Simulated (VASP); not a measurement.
AgI, 4 atoms in the cell. It takes space group P6_3mc (No. 186, hexagonal). The conventional cell has a = 4.528 Å, b = 4.528 Å, c = 7.418 Å, α = 90.00°, β = 90.00°, γ = 120.00°. I (site symmetry 3m) has 4 Ag at 2.74 to 2.79 Å within 3.6 Å. Within 3.6 Å of Ag (site symmetry 3m) lie 4 I at 2.74 to 2.79 Å. 

- Program: VASP 6.6.1
- Task: single point
- Functional: PBEsol
- Potentials or basis: VASP PAW PBE potentials, release 64 (I, Ag)
- Cutoff: 500 eV
- k mesh: 7 × 7 × 4
- Occupations: fermi-dirac, width 0.05 eV
- Spin: no spin polarisation
- Dipole correction: no
- Further INCAR settings: ALGO = Normal; EDIFF = 1e-06; NBANDS = 26

Potentials or basis: VASP PAW PBE potentials, release 64 (I, Ag).

Launch:

```sh
$ cat potpaw_PBE.64/I/POTCAR potpaw_PBE.64/Ag/POTCAR > POTCAR
$ mpirun -np 1 vasp_std > vasp.out
```

Hardware: 1 thread of Intel Xeon 8259CL, with other jobs on the host.

**Question.** Estimate the wall time of this run.

**Answer.** It took 79 s on 1 thread of Intel Xeon 8259CL, on a shared host, peak memory 0.28 GiB. Counts: scf iterations 14, k points 24.
